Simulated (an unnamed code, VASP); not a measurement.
**Nb4Si: VASP beside the unnamed code**

```
Nb Si
1.0
     4.41192    0.00000    0.00000
     0.00000    4.41192    0.00000
     0.00000    0.00000    4.41192
Nb Si
4 1
Direct
  0.50000 0.00000 0.00000
  0.00000 0.50000 0.00000
  0.00000 0.00000 0.50000
  0.50000 0.50000 0.50000
  0.00000 0.00000 0.00000
```

Alike in both runs: task relaxation of cell and atoms; functional PBE; k mesh 4 × 4 × 4; occupations gaussian, width 0.1 eV; no spin polarisation.

|  | VASP | unnamed code |
| --- | --- | --- |
| version | VASP 6.6.1 | unnamed code |
| potentials or method | VASP PAW PBE potentials, release 64 (Nb_sv, Si), cutoff 600 eV | scalar-relativistic, plane waves, PAW |
| valence electrons in the cell | 56 | 56 |

```csv
,VASP,unnamed code,unnamed code less VASP
"gap on the k mesh at the Fermi level, each at its own relaxed structure (eV)",none,none,-
relaxed volume (Å³/atom),20.20,20.19,-0.010
relaxed length of the cell vector where the two differ most in proportion (Å),4.657,4.656,-0.0008
```

A gap of «none» marks a metal or a gap that the smearing closes.

Noted on VASP's run: the volume moved by over 15 %.

How long it took:

|  | VASP | unnamed code |
| --- | --- | --- |
| wall time | not given | 9.2 s |
| run on | 1 core | 1 thread |
| processor | Intel Xeon Platinum 8559C (Emerald Rapids) | Arm Neoverse V1 |
| launch command | `mpirun -np 1 vasp_std > vasp.out` | `dft run input.yaml --threads 1 --pin off --max-ram 2048MiB --backend cpu --events-out ev --progress --plain --runs-dir out` |

Each time is that of a single run on a host shared with other jobs, which can slow it. The unnamed code's time covers its whole relaxation, of 5 steps. The unnamed code was a development build.
